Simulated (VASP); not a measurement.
# MoSe3 in VASP: a series of runs

The runs below take MoSe3 through single point, with PBE.

Program: VASP 6.6.1. These are calculated values, not measurements. Logs are shortened: lines on timing, memory, paths and dates and some standing lists are left out, and cuts for length are marked.

### 1 The cell of the first run

Symmetry: Im-3m, No. 229, cubic system. Conventional cell: a = 5.443 Å, b = 5.443 Å, c = 5.443 Å, α = 90.00°, β = 90.00°, γ = 90.00°. Mo (site symmetry m-3m) has 6 Se at 2.72 Å within 3.6 Å. Within 3.6 Å of Se (site symmetry 4/mmm) lie 2 Mo at 2.72 Å and 4 Se at 2.72 Å.

The cell was generated, and may not be a known phase.

### 2 Single point, PBE, collinear spin

The input, INCAR:

```
ALGO = Normal
EDIFF = 1E-6
ENCUT = 500
GGA = PE
GGA_COMPAT = F
ISIF = 2
ISMEAR = 0
ISPIN = 2
LASPH = T
LCHARG = F
LMAXMIX = 4
LORBIT = 11
LREAL = F
LWAVE = F
MAGMOM = 1 0 0 0
NBANDS = 28
NELM = 200
PREC = Accurate
SIGMA = 0.15
```

The input, KPOINTS:

```
k-points
0
Gamma
  4 4 4
```

The input, POSCAR:

```
MoSe3
1.0
   -2.7215647403      2.7215647403      2.7215647403
    2.7215647403     -2.7215647403      2.7215647403
    2.7215647403      2.7215647403     -2.7215647403
Mo Se
1 3
Direct
    0.0000000000      0.0000000000      0.0000000000
    0.0000000000      0.5000000000      0.5000000000
    0.5000000000      0.0000000000      0.5000000000
    0.5000000000      0.5000000000      0.0000000000
```

Potentials or basis: VASP PAW PBE potentials, release 64 (Mo_sv, Se).

The run is started by

```console
> cat potpaw_PBE.64/Mo_sv/POTCAR potpaw_PBE.64/Se/POTCAR > POTCAR
> mpirun -np 1 vasp_std > vasp.out
```

OUTCAR:

```text
EDIFF = 1E-6
   ENCUT = 500
   GGA = PE
   ISIF = 2
   ISMEAR = 0
   ISPIN = 2
   LASPH = T
   LORBIT = 11
   LREAL = F
   NELM = 200
   PREC = Accurate

 ion  position               nearest neighbor table
   1  0.000  0.000  0.000-   2 2.72   3 2.72   4 2.72   2 2.72   3 2.72   4 2.72
   2  0.000  0.500  0.500-   1 2.72   3 2.72   4 2.72   1 2.72   4 2.72   3 2.72
   3  0.500  0.000  0.500-   1 2.72   2 2.72   4 2.72   4 2.72   1 2.72   2 2.72
   4  0.500  0.500  0.000-   1 2.72   2 2.72   3 2.72   3 2.72   2 2.72   1 2.72

  LATTYP: Found a body centered cubic cell.
 ALAT       =     5.4431294806

  Lattice vectors:

 A1 = (  -2.7215647403,   2.7215647403,   2.7215647403)
 A2 = (   2.7215647403,  -2.7215647403,   2.7215647403)
 A3 = (   2.7215647403,   2.7215647403,  -2.7215647403)

Analysis of symmetry for initial positions (statically):
=====================================================================
 Subroutine PRICEL returns:
 Original cell was already a primitive cell.

 Routine SETGRP: Setting up the symmetry group for a
 body centered cubic supercell.

 Subroutine GETGRP returns: Found 48 space group operations
 (whereof 48 operations were pure point group operations)
 out of a pool of 48 trial point group operations.

The static configuration has the point symmetry O_h .

Analysis of symmetry for dynamics (positions and initial velocities):
=====================================================================
 Subroutine PRICEL returns:
 Original cell was already a primitive cell.

 Routine SETGRP: Setting up the symmetry group for a
 body centered cubic supercell.

 Subroutine GETGRP returns: Found 48 space group operations
 (whereof 48 operations were pure point group operations)
 out of a pool of 48 trial point group operations.

The dynamic configuration has the point symmetry O_h .

Analysis of structural, dynamic, and magnetic symmetry:
=====================================================================
 Subroutine PRICEL returns:
 Original cell was already a primitive cell.

 Routine SETGRP: Setting up the symmetry group for a
 body centered cubic supercell.

 Subroutine GETGRP returns: Found 48 space group operations
 (whereof 48 operations were pure point group operations)
 out of a pool of 48 trial point group operations.

The overall configuration has the point symmetry O_h .

 Subroutine INISYM returns: Found 48 space group operations
 (whereof 48 operations are pure point group operations),
 and found     1 'primitive' translations

----------------------------------------------------------------------------------------

                                     Primitive cell

  volume of cell :      80.6336

  direct lattice vectors                    reciprocal lattice vectors
    -2.721564740  2.721564740  2.721564740     0.000000000  0.183717842  0.183717842
     2.721564740 -2.721564740  2.721564740     0.183717842  0.000000000  0.183717842
     2.721564740  2.721564740 -2.721564740     0.183717842  0.183717842  0.000000000

  length of vectors
     4.713888406  4.713888406  4.713888406     0.259816263  0.259816263  0.259816263

  position of ions in fractional coordinates (direct lattice)
     0.000000000  0.000000000  0.000000000
     0.000000000  0.500000000  0.500000000
     0.500000000  0.000000000  0.500000000
     0.500000000  0.500000000  0.000000000

  ion indices of the primitive-cell ions
   primitive index   ion index
                 1           1
                 2           2
                 3           3
                 4           4

----------------------------------------------------------------------------------------

 KPOINTS: k-points

Automatic generation of k-mesh.
 Grid dimensions read from file:
 generate k-points for:    4    4    4

 Generating k-lattice:

  Cartesian coordinates                     Fractional coordinates (reciprocal lattice)
     0.000000000  0.045929460  0.045929460     0.250000000  0.000000000  0.000000000
     0.045929460  0.000000000  0.045929460     0.000000000  0.250000000  0.000000000
     0.045929460  0.045929460  0.000000000     0.000000000  0.000000000  0.250000000

  Length of vectors
     0.064954066  0.064954066  0.064954066

  Shift w.r.t. Gamma in fractional coordinates (k-lattice)
     0.000000000  0.000000000  0.000000000

 Subroutine IBZKPT returns following result:
 ===========================================

 Found      8 irreducible k-points:

 Following reciprocal coordinates:
            Coordinates               Weight
  0.000000  0.000000  0.000000      1.000000
  0.250000  0.000000  0.000000     12.000000
  0.500000  0.000000  0.000000      6.000000
  0.250000  0.250000  0.000000     24.000000
  0.250000  0.250000  0.250000      2.000000
 -0.250000  0.250000  0.250000      6.000000
  0.500000  0.500000  0.250000     12.000000
  0.500000  0.500000  0.500000      1.000000
   k-points           NKPTS =      8   k-points in BZ     NKDIM =      8   number of bands    NBANDS=     28
   number of dos      NEDOS =    301   number of ions     NIONS =      4
   total plane-waves  NPLWV =  46656
   dimension x,y,z NGX =    36 NGY =   36 NGZ =   36
   dimension x,y,z NGXF=    72 NGYF=   72 NGZF=   72
   ions per type =               1   3
   NGX,Y,Z   is equivalent  to a cutoff of  12.70, 12.70, 12.70 a.u.
   NGXF,Y,Z  is equivalent  to a cutoff of  25.39, 25.39, 25.39 a.u.
 SYSTEM =  unknown system
   PREC   = accura    normal or accurate (medium, high low for compatibility)
   ISTART =      0    job   : 0-new  1-cont  2-samecut
   ICHARG =      2    charge: 1-file 2-atom 10-const
   ISPIN  =      2    spin polarized calculation?
   LNONCOLLINEAR =      F non collinear calculations
   LSORBIT =      F    spin-orbit coupling
   LASPH  =      T    aspherical Exc in radial PAW
   ENCUT  =  500.0 eV  36.75 Ry    6.06 a.u.   8.59  8.59  8.59*2*pi/ulx,y,z
   NELM   =    200;   NELMIN=  2; NELMDL= -5     # of ELM steps
   EDIFF  = 0.1E-05   stopping-criterion for ELM
   LREAL  =      F    real-space projection
   EDIFFG = 0.1E-04   stopping-criterion for IOM
   NSW    =      0    number of steps for IOM
   IBRION =     -1    ionic relax: 0-MD 1-quasi-New 2-CG
   NFREE  =      0    steps in history (QN), initial steepest desc. (CG)
   ISIF   =      2    stress and relaxation
   ISYM   =      2    0-nonsym 1-usesym 2-fastsym
   POTIM  = 0.5000    time-step for ionic-motion
   TEBEG  =    0.0;   TEEND  =   0.0 temperature during run
   PSTRESS=    0.0 pullay stress
   NELECT =      32.0000    total number of electrons
   NUPDOWN=      -1.0000    fix difference up-down
   EMIN   =  10.00;   EMAX   =-10.00  energy-range for DOS
   EFERMI =   0.00;   METHOD = LEGACY
   ISMEAR =     0;   SIGMA  =   0.15  broadening in eV -4-tet -1-fermi 0-gaus
   EFERMI_NEDOS =   21; number of points for ismear=-14 and -15
   IALGO  =     38    algorithm
   IMIX   =      4    mixing-type and parameters
     AMIX     =   0.40;   BMIX     =  1.00
     AMIX_MAG =   1.60;   BMIX_MAG =  1.00
  volume/ion in A,a.u.               =      20.16       136.04
  Fermi-wavevector in a.u.,A,eV,Ry     =   1.203057  2.273448 19.692336  1.447346
  Thomas-Fermi vector in A             =   2.338821
   LORBIT       =     11    0 simple, 1 ext, 2 COOP (PROOUT), +10 PAW based schemes
   GGA     = PE    functional components
   LHFCALC =     F    Hartree Fock is set to
   AEXX    =    0.0000 exact exchange contribution
   IVDW    =     0    specifies the selected vdW correction
   LEPSILON=     F    determine dielectric tensor
   LRPA    =     F    only Hartree local field effects (RPA)
 spin polarized calculation
 Gauss-broadening in eV      SIGMA  =   0.15
  energy-cutoff  :      500.00
  volume of cell :       80.63
 maximum number of plane-waves:      2093
 NGX is ok and might be reduce to    36

 number of electron      32.0000000 magnetization       0.5078266

 number of electron      32.0000000 magnetization      -0.1454603

 Free energy of the ion-electron system (eV)
  ---------------------------------------------------
  ext. energy  EPLUGINS =         0.00000000
  ---------------------------------------------------
  free energy    TOTEN  =       -19.79797753 eV

  energy without entropy =      -19.74786704  energy(sigma->0) =      -19.77292228

 E-fermi :   6.9860     XC(G=0): -10.8031

 val. band max:        6.9370347822   @ k =   0.2500   0.2500   0.0000
 cond. band min:       7.0156861193   @ k =   0.0000   0.0000   0.0000
 fundamental gap:      0.0786513370
 Fermi energy:         6.9860052950

 spin component 1

 k-point     1 :       0.0000    0.0000    0.0000
  band No.  band energies     occupation
      1     -53.8789      1.00000
      2     -27.9848      1.00000
      3     -27.9848      1.00000
      4     -27.9848      1.00000
      5      -9.4947      1.00000
      6      -5.4151      1.00000
[... 20 lines left out ...]
     27      16.9235      0.00000
     28      17.7177      0.00000

 k-point     2 :       0.2500    0.0000    0.0000
  band No.  band energies     occupation
      1     -53.8789      1.00000
      2     -27.9868      1.00000
      3     -27.9854      1.00000
      4     -27.9849      1.00000
      5      -9.0524      1.00000
      6      -6.2113      1.00000
[... 20 lines left out ...]
     27      16.9375      0.00000
     28      18.4327      0.00000

 k-point     3 :       0.5000    0.0000    0.0000
  band No.  band energies     occupation
      1     -53.8789      1.00000
      2     -27.9889      1.00000
      3     -27.9859      1.00000
      4     -27.9850      1.00000
      5      -8.1747      1.00000
      6      -7.3738      1.00000
[... 119 lines left out ...]
      2     -27.9881      1.00000
      3     -27.9866      1.00000
      4     -27.9861      1.00000
      5      -8.0497      1.00000
      6      -7.6679      1.00000
[... 20 lines left out ...]
     27      16.3546      0.00000
     28      17.2405      0.00000

 k-point     8 :       0.5000    0.5000    0.5000
  band No.  band energies     occupation
      1     -53.8787      1.00000
      2     -27.9873      1.00000
      3     -27.9873      1.00000
      4     -27.9873      1.00000
      5      -7.9117      1.00000
      6      -7.9117      1.00000
[... 20 lines left out ...]
     27      16.7385      0.00000
     28      17.5352      0.00000
 Fermi energy:         6.9860052950

 spin component 2

 k-point     1 :       0.0000    0.0000    0.0000
  band No.  band energies     occupation
      1     -53.9539      1.00000
      2     -28.0675      1.00000
      3     -28.0675      1.00000
      4     -28.0675      1.00000
      5      -9.4992      1.00000
      6      -5.4183      1.00000
[... 20 lines left out ...]
     27      16.9119      0.00000
     28      17.7157      0.00000

 k-point     2 :       0.2500    0.0000    0.0000
  band No.  band energies     occupation
      1     -53.9539      1.00000
      2     -28.0695      1.00000
      3     -28.0680      1.00000
      4     -28.0676      1.00000
      5      -9.0567      1.00000
      6      -6.2148      1.00000
[... 20 lines left out ...]
     27      16.9287      0.00000
     28      18.4018      0.00000

 k-point     3 :       0.5000    0.0000    0.0000
  band No.  band energies     occupation
      1     -53.9539      1.00000
      2     -28.0715      1.00000
      3     -28.0685      1.00000
      4     -28.0676      1.00000
      5      -8.1783      1.00000
      6      -7.3779      1.00000
[... 120 lines left out ...]
      3     -28.0692      1.00000
      4     -28.0688      1.00000
      5      -8.0534      1.00000
      6      -7.6716      1.00000
[... 20 lines left out ...]
     27      16.3351      0.00000
     28      17.2322      0.00000

 k-point     8 :       0.5000    0.5000    0.5000
  band No.  band energies     occupation
      1     -53.9537      1.00000
      2     -28.0699      1.00000
      3     -28.0699      1.00000
      4     -28.0699      1.00000
      5      -7.9155      1.00000
      6      -7.9155      1.00000
[... 20 lines left out ...]
     27      16.7280      0.00000
     28      17.5086      0.00000

------------------------ aborting loop because EDIFF is reached ----------------------------------------

  FORCE on cell =-STRESS in cart. coord.  units (eV):
  Direction    XX          YY          ZZ          XY          YZ          ZX
  --------------------------------------------------------------------------------------
  -------------------------------------------------------------------------------------
  Total       -1.6794441     -1.6794441     -1.6794441     -0.0000000      0.0000000     -0.0000000
  in kB      -33.3703009    -33.3703009    -33.3703009     -0.0000000      0.0000000     -0.0000000
  external PRESSURE =     -33.3703009 kB  Pullay stress =       0.0000000 kB

 VOLUME and BASIS-vectors are now :
 -----------------------------------------------------------------------------
  energy-cutoff  :      500.00
  volume of cell :       80.63
      direct lattice vectors                 reciprocal lattice vectors
    -2.721564740  2.721564740  2.721564740     0.000000000  0.183717842  0.183717842
     2.721564740 -2.721564740  2.721564740     0.183717842  0.000000000  0.183717842
     2.721564740  2.721564740 -2.721564740     0.183717842  0.183717842  0.000000000

 POSITION                                       TOTAL-FORCE (eV/Angst)
 -----------------------------------------------------------------------------------
      0.00000      0.00000      0.00000        -0.000000      0.000000     -0.000000
      2.72156      0.00000      0.00000        -0.000000     -0.000000      0.000000
      0.00000      2.72156      0.00000        -0.000000      0.000000     -0.000000
      0.00000      0.00000      2.72156         0.000000     -0.000000     -0.000000
 -----------------------------------------------------------------------------------
    total drift:                                0.000000     -0.000000     -0.000000

  FREE ENERGIE OF THE ION-ELECTRON SYSTEM (eV)
  ---------------------------------------------------
  free  energy   TOTEN  =       -19.7979775291 eV

  energy  without entropy=      -19.7478670384  energy(sigma->0) =      -19.77292228

 total charge

# of ion       s       p       d       tot
------------------------------------------
    1        2.189   6.065   3.955  12.209
    2        1.493   2.186   0.072   3.751
    3        1.493   2.186   0.072   3.751
    4        1.493   2.186   0.072   3.751
--------------------------------------------------
tot          6.669  12.622   4.170  23.461

 magnetization (x)

# of ion       s       p       d       tot
------------------------------------------
    1       -0.001  -0.001  -0.118  -0.120
    2        0.000  -0.002  -0.000  -0.002
    3        0.000  -0.002  -0.000  -0.002
    4        0.000  -0.002  -0.000  -0.002
--------------------------------------------------
tot         -0.000  -0.005  -0.120  -0.125
```

Run time: 5.7 min. Hardware: 1 thread of Intel Xeon 8481C, shared host; peak memory 0.25 GiB.

Results:

| Item | Value |
| --- | --- |
| Free energy | -19.7980 eV |
| Pressure | -3.3 GPa |
| Net moment | -0.15 μB per cell |
| Site moments | Mo -0.12; Se -0.00 μB |
| Valence electrons inside the program's atomic spheres | Mo 12.21; Se 3.75 |

Caveat: the k points lie up to 0.41 Å⁻¹ apart.

### 3 Single point, PBE, collinear spin

This run uses another cell than the first one, of 21.31 Å³/atom.

The input, INCAR:

```
SYSTEM = MoSe3
  PREC = Accurate
  ENCUT = 500
  EDIFF = 1E-6
  ISMEAR = 0
  SIGMA = 0.15
  LREAL = .FALSE.
  LASPH = .TRUE.
  NELM = 200
  ALGO = Normal
  ISIF = 2
  LWAVE = .FALSE.
  LCHARG = .TRUE.
  ISPIN = 2
  MAGMOM = 1 0 0 0
  LORBIT = 11
  LMAXMIX = 4
  GGA = PE
  LELF = .TRUE.
  LVHAR = .TRUE.
  NBANDS = 28
  GGA_COMPAT = .FALSE.
```

The input, KPOINTS:

```
regular mesh
0
G
  3 3 3
  0 0 0
```

The input, POSCAR:

```
MoSe3
1.0
    0.0000000000      3.9244153198      3.9387680254
    2.7572005948      0.0000000000      3.9387680254
    2.7572005948      3.9244153198      0.0000000000
Mo Se
1 3
Direct
    0.5000000000      0.5000000000      0.5000000000
    0.0000000000      0.5000000000      0.5000000000
    0.5000000000      0.0000000000      0.0000000000
    0.0000000000      0.0000000000      0.0000000000
```

Potentials or basis: VASP PAW PBE potentials, release 64 (Mo_sv, Se).

The run is started by

```console
> cat potpaw_PBE.64/Mo_sv/POTCAR potpaw_PBE.64/Se/POTCAR > POTCAR
> mpirun -np 1 vasp_std > vasp.out
```

OUTCAR:

```text
SYSTEM = MoSe3
   PREC = Accurate
   ENCUT = 500
   EDIFF = 1E-6
   ISMEAR = 0
   LREAL = .FALSE.
   LASPH = .TRUE.
   NELM = 200
   ISIF = 2
   ISPIN = 2
   LORBIT = 11
   GGA = PE

 ion  position               nearest neighbor table
   1  0.500  0.500  0.500-   4 2.76   4 2.76   3 2.78   2 2.78   2 2.78   3 2.78
   2  0.000  0.500  0.500-   3 2.76   3 2.76   4 2.78   1 2.78   1 2.78   4 2.78
   3  0.500  0.000  0.000-   2 2.76   2 2.76   1 2.78   4 2.78   1 2.78   4 2.78
   4  0.000  0.000  0.000-   1 2.76   1 2.76   2 2.78   3 2.78   2 2.78   3 2.78

  LATTYP: Found a face centered orthorhombic cell.
 ALAT       =     5.5144011896
 B/A-ratio  =     1.4233332632
[... 708 lines left out ...]
     2.757200595  0.000000000  3.938768025     0.181343353 -0.127407514  0.126943246
     2.757200595  3.924415320  0.000000000     0.181343353  0.127407514 -0.126943246

 POSITION                                       TOTAL-FORCE (eV/Angst)
 -----------------------------------------------------------------------------------
      2.75720      3.92442      3.93877         0.000000     -0.000000      0.000000
      2.75720      1.96221      1.96938         0.000000      0.000000      0.000000
      0.00000      1.96221      1.96938        -0.000000     -0.000000      0.000000
      0.00000      0.00000      0.00000        -0.000000      0.000000      0.000000
 -----------------------------------------------------------------------------------
    total drift:                               -0.000000     -0.000000     -0.000000

  FREE ENERGIE OF THE ION-ELECTRON SYSTEM (eV)
  ---------------------------------------------------
  free  energy   TOTEN  =       -19.4162287921 eV

  energy  without entropy=      -19.3790581653  energy(sigma->0) =      -19.39764348

 total charge

# of ion       s       p       d       tot
------------------------------------------
    1        2.205   6.065   3.832  12.103
    2        1.494   2.197   0.063   3.755
    3        1.494   2.197   0.063   3.755
    4        1.493   2.201   0.063   3.757
--------------------------------------------------
tot          6.686  12.661   4.022  23.368

 magnetization (x)

# of ion       s       p       d       tot
------------------------------------------
    1        0.046   0.017   2.598   2.662
    2       -0.020  -0.265   0.000  -0.285
    3       -0.020  -0.265   0.000  -0.285
    4       -0.021  -0.263   0.001  -0.282
--------------------------------------------------
tot         -0.015  -0.775   2.600   1.811
```

OSZICAR:

```text
N       E                     dE             d eps       ncg     rms          rms(c)
DAV:   1     0.179365952098E+03    0.17937E+03   -0.16259E+04  1024   0.997E+02
[... 16 lines left out ...]
DAV:  18    -0.194157120238E+02   -0.18056E-02   -0.94707E-04   964   0.188E-01    0.236E-01
DAV:  19    -0.194161030823E+02   -0.39106E-03   -0.35362E-04   984   0.980E-02    0.122E-01
DAV:  20    -0.194161243496E+02   -0.21267E-04   -0.31769E-05  1056   0.308E-02    0.939E-02
DAV:  21    -0.194162107029E+02   -0.86353E-04   -0.74954E-05   960   0.477E-02    0.354E-02
DAV:  22    -0.194162317385E+02   -0.21036E-04   -0.45243E-05   980   0.360E-02    0.135E-02
DAV:  23    -0.194162279345E+02    0.38040E-05   -0.42094E-06   928   0.992E-03    0.874E-03
DAV:  24    -0.194162287921E+02   -0.85760E-06   -0.14564E-06   748   0.575E-03
   1 F= -.19416229E+02 E0= -.19397643E+02  d E =-.371706E-01  mag=     1.8892
```

Run time: 1.8 min. Hardware: 1 thread of Intel Xeon 8481C, shared host; peak memory 0.27 GiB.

What came out:

```
Free energy                                           : -19.4162 eV
Pressure                                              : 0.0 GPa
Net moment                                            : 1.89 μB per cell
Site moments                                          : Mo +2.66; Se -0.28 μB
Valence electrons inside the program's atomic spheres : Mo 12.10; Se 3.75, 3.76 (each value once)
```

Caveat: the k points lie up to 0.53 Å⁻¹ apart.
